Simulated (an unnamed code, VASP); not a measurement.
## ZrSi2 in VASP and in the unnamed code

Contents of INCAR:

```
  PREC = Accurate
  ENCUT = 520
  EDIFF = 1E-6
  ISMEAR = 0
  SIGMA = 0.1
  LREAL = False
  LASPH = True
  NELM = 60
  ALGO = Normal
  ISIF = 2
  LWAVE = False
  LCHARG = True
  GGA = PE
  LELF = True
  LVHAR = True
  NBANDS = 29
```

KPOINTS

```
regular mesh
0
Gamma
  6 6 6
```

The input POSCAR:

```
ZrSi2
1.0
   -1.9362669440      1.9362669440      6.7323522972
    1.9362669440     -1.9362669440      6.7323522972
    1.9362669440      1.9362669440     -6.7323522972
Zr Si
2 4
Direct
    0.0000000000      0.0000000000      0.0000000000
    0.7500000000      0.2500000000      0.5000000000
    0.4165000000      0.4165000000      0.0000000000
    0.1665000000      0.6665000000      0.5000000000
    0.3335000000      0.8335000000      0.5000000000
    0.5835000000      0.5835000000      0.0000000000
```

Input for the unnamed code:

```yaml
crystal:
  lattice:
    - [-1.936266944, 1.936266944, 6.7323522972]
    - [1.936266944, -1.936266944, 6.7323522972]
    - [1.936266944, 1.936266944, -6.7323522972]
  atoms:
    - { symbol: Zr, position: [0.0, 0.0, 0.0] }
    - { symbol: Zr, position: [0.75, 0.25, 0.5] }
    - { symbol: Si, position: [0.4165, 0.4165, 0.0] }
    - { symbol: Si, position: [0.1665, 0.6665, 0.5] }
    - { symbol: Si, position: [0.3335, 0.8335, 0.5] }
    - { symbol: Si, position: [0.5835, 0.5835, 0.0] }
basis:
  ecutwfc: 420
kpoints:
  mp_grid: { grid: [6, 6, 6] }
hamiltonian:
  xc: pbe
scf:
  occupations: { method: gaussian, width: 0.1 }
  lower_state_search: "off"
output:
  forces: true
  stress: true
  eigenvalues: true
```

Alike in both runs: task single point; functional PBE; k mesh 6 × 6 × 6; occupations gaussian, width 0.1 eV; no spin polarisation.

|  | VASP | unnamed code |
| --- | --- | --- |
| version | VASP 6.6.1 | unnamed code |
| potentials or method | VASP PAW PBE potentials, release 64 (Zr_sv, Si) | scalar-relativistic, plane waves, PAW |
| plane-wave cutoff (eV) | 520 | 420 |
| valence electrons in the cell | 40 | 40 |

|  | VASP | unnamed code | unnamed code less VASP |
| --- | --- | --- | --- |
| gap on the k mesh at the Fermi level (eV) | none | none | - |
| pressure (GPa) | 2.2 | 2.3 | +0.06 |
| traceless stress, the component that is largest in VASP (GPa) | 6.36 | 6.41 | +0.050 |
| rms of the force components (eV/Å) | 0.064 | 0.064 | +0.0006 |

Atom by atom the forces differ by 0.001 eV/Å (rms over components). A gap of «none» marks a metal or a gap that the smearing closes.

The k mesh is coarse, so the values compare programs but aren't converged.

Time and hardware:

|  | VASP | unnamed code |
| --- | --- | --- |
| wall time | not given | 5 s |
| run on | 1 core | 1 thread |
| processor | Intel Xeon 8259CL | Arm Neoverse V1 |
| launch command | `mpirun -np 1 vasp_std > vasp.out` | `dft run input.yaml --threads 1 --pin off --max-ram 2560MiB --backend cpu --events-out ev --progress --plain --runs-dir out` |

Each run was timed once on a host shared with other jobs, which can slow it. A time includes anything else that the run computed. The unnamed code was a development build.
